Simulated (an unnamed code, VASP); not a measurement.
**V2F3 in VASP and in the unnamed code**

The input INCAR:

```
SYSTEM = V2F3
  PREC = Accurate
  ENCUT = 600
  EDIFF = 1E-7
  ISMEAR = 0
  SIGMA = 0.1
  LREAL = .FALSE.
  LASPH = .TRUE.
  NELM = 150
  ALGO = Normal
  ISIF = 3
  LWAVE = .FALSE.
  LCHARG = .FALSE.
  ISPIN = 2
  MAGMOM = 2.66 2.66 0 0 0
  LORBIT = 11
  LMAXMIX = 4
  GGA = PE
  IBRION = 2
  NSW = 90
  EDIFFG = -0.04
```

File KPOINTS:

```
Automatic mesh
0
G
  6 6 4
  0 0 0
```

File POSCAR:

```
V2F3
1.0
    3.4711383656      0.0000000000      0.0000000000
   -1.7355691828      3.0060940047      0.0000000000
    0.0000000000      0.0000000000      5.4005274572
V F
2 3
Direct
    0.3333333333      0.6666666667      0.2450000000
    0.6666666667      0.3333333333      0.7550000000
    0.0000000000      0.0000000000      0.0000000000
    0.3333333333      0.6666666667      0.6450000000
    0.6666666667      0.3333333333      0.3550000000
```

Input for the unnamed code:

```yaml
crystal:
  lattice:
    - [3.4711383656, 0.0, 0.0]
    - [-1.7355691828, 3.0060940047, 0.0]
    - [0.0, 0.0, 5.4005274572]
  atoms:
    - { symbol: V, position: [0.3333333333, 0.6666666667, 0.245], spin: 2.66 }
    - { symbol: V, position: [0.6666666667, 0.3333333333, 0.755], spin: 2.66 }
    - { symbol: F, position: [0.0, 0.0, 0.0] }
    - { symbol: F, position: [0.3333333333, 0.6666666667, 0.645] }
    - { symbol: F, position: [0.6666666667, 0.3333333333, 0.355] }
basis:
  ecutwfc: 420
kpoints:
  mp_grid: { grid: [6, 6, 4] }
hamiltonian:
  xc: pbe
scf:
  occupations: { method: gaussian, width: 0.1 }
  lower_state_search: "off"
output:
  forces: true
  stress: true
  eigenvalues: true
  populations: true
magnetization:
  spin_polarized: true
relax:
  adjacent_minimum: "off"
  f_tol: 0.04
  max_steps: 70
  cell: { stress_tol: 0.4 }
```

Alike in both runs: task relaxation of cell and atoms; functional PBE; k mesh 6 × 6 × 4; occupations gaussian, width 0.1 eV; collinear spin.

```csv
,VASP,unnamed code
version,VASP 6.6.1,unnamed code
potentials or method,"VASP PAW PBE potentials, release 64 (V_sv, F)","scalar-relativistic, plane waves, PAW"
plane-wave cutoff (eV),600,420
valence electrons in the cell,47,47
```

|  | VASP | unnamed code | unnamed code less VASP |
| --- | --- | --- | --- |
| gap on the k mesh at the Fermi level, each at its own relaxed structure (eV) | none | none | - |
| net moment per atom (μB) | 1.39 | 1.39 | 0.000 |
| size of the moment on the site where the two differ most (μB) | 2.94 | 2.43 | -0.505 |
| relaxed volume (Å³/atom) | 13.14 | 14.06 | +0.921 |
| relaxed length of the cell vector where the two differ most in proportion (Å) | 6.571 | 7.314 | +0.7434 |

Site moments also hang on the region over which each program counts them. A gap of «none» marks a metal or a gap that the smearing closes.

Noted on VASP's run: the volume moved by over 15 %.

How long it took:

|  | VASP | unnamed code |
| --- | --- | --- |
| wall time | not given | 133 s |
| run on | 1 core | 1 thread |
| processor | Intel Xeon 6975P-C (Granite Rapids) | Arm Neoverse V1 |
| launch command | `mpirun -np 1 vasp_std > vasp.out` | `dft run input.yaml --threads 1 --pin off --max-ram 2560MiB --backend cpu --events-out ev --progress --plain --runs-dir out` |

Each run was timed once on a shared host, so it is rough. The unnamed code's time covers its whole relaxation, of 21 steps. The unnamed code was a development build. These times show the scale of the cost.
